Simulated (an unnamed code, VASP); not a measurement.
# Two plane-wave programs on ZnO

```
Zn O
1.0
    -1.45883    1.45883    5.05354
     1.45883   -1.45883    5.05354
     1.45883    1.45883   -5.05354
Zn O
2 2
Cartesian
  0.0000 0.0000 8.4226
  0.0000 1.4588 0.8423
  0.0000 0.0000 6.7380
  1.4588 0.0000 4.2113
```

Alike in both runs: task relaxation of cell and atoms; functional PBE; k mesh 8 × 8 × 8; occupations gaussian, width 0.1 eV; no spin polarisation.

```csv
,VASP,unnamed code
version,VASP 6.6.1,unnamed code
potentials or method,"VASP PAW PBE potentials, release 64 (Zn, O), cutoff 600 eV","scalar-relativistic, plane waves, PAW"
valence electrons in the cell,36,36
```

```tsv
	VASP	unnamed code	unnamed code less VASP
gap on the k mesh at the Fermi level, each at its own relaxed structure (eV)	0.60	0.59	-0.006
relaxed volume (Å³/atom)	15.52	15.47	-0.048
relaxed cell length with the largest relative difference (Å)	6.146	6.128	-0.0184
```

Noted on VASP's run: the volume moved by over 15 %.

Run times:

- unnamed code: 44 s of wall time on 1 thread of an Intel Xeon Platinum 8488C (Sapphire Rapids), started by `dft run input.yaml --threads 1 --pin off --max-ram 2560MiB --backend cpu --events-out ev --progress --plain --runs-dir out`.

Each run was timed once on a shared host, so it is rough. The unnamed code's time covers its whole relaxation, of 9 steps. The unnamed code was a development build. These times show the scale of the cost.
